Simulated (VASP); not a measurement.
Wanted: the native input for a VASP 6.6.1 run.

* Task: single point
* Functional: PBE
* Potentials or basis: VASP PAW PBE potentials, release 64 (Al, Si, N)
* Cutoff: 600 eV
* k mesh: 3 × 3 × 3
* Occupations: gaussian, width 0.2 eV
* Spin: no spin polarisation
* Dipole correction: no
* Further INCAR settings: ALGO = Normal; EDIFF = 1e-06; NBANDS = 26

The structure of Al3Si2N3 lies in POSCAR:

```
Al3Si2N3
1.0
    4.4847337233      0.0000000000      0.0000000000
    0.0000000000      4.4847337233      0.0000000000
    0.0000000000      0.0000000000      4.4847337233
Al Si N
3 2 3
Direct
    0.0000000000      0.5000000000      0.5000000000
    0.5000000000      0.0000000000      0.5000000000
    0.5000000000      0.5000000000      0.0000000000
    0.0000000000      0.0000000000      0.0000000000
    0.5000000000      0.5000000000      0.5000000000
    0.5000000000      0.0000000000      0.0000000000
    0.0000000000      0.5000000000      0.0000000000
    0.0000000000      0.0000000000      0.5000000000
```

The cell was generated, and may not be a known phase.

These files were run (other wordings do the same):

INCAR

```
PREC = Accurate
ENCUT = 600
EDIFF = 1E-6
ISMEAR = 0
SIGMA = 0.2
LREAL = F
LASPH = T
NELM = 120
ALGO = Normal
ISIF = 2
LWAVE = F
LCHARG = F
GGA = PE
NBANDS = 26
GGA_COMPAT = F
```

KPOINTS

```
Automatic mesh
0
Gamma
  3 3 3
```

Potentials or basis: VASP PAW PBE potentials, release 64 (Al, Si, N).

Launch:

```bash
$ cat potpaw_PBE.64/Al/POTCAR potpaw_PBE.64/Si/POTCAR potpaw_PBE.64/N/POTCAR > POTCAR
$ mpirun -np 1 vasp_std > vasp.out
```

Results of the run:

```
Pressure               : -0.2 GPa
Band gap on the k mesh : zero (bands 16 and 17 overlap by 0.11 eV)
```

Caveat: the k points lie up to 0.47 Å⁻¹ apart.

Wall time 16 s on 1 thread of Intel Xeon 8481C, with other jobs on the host, peak memory 0.2 GiB.
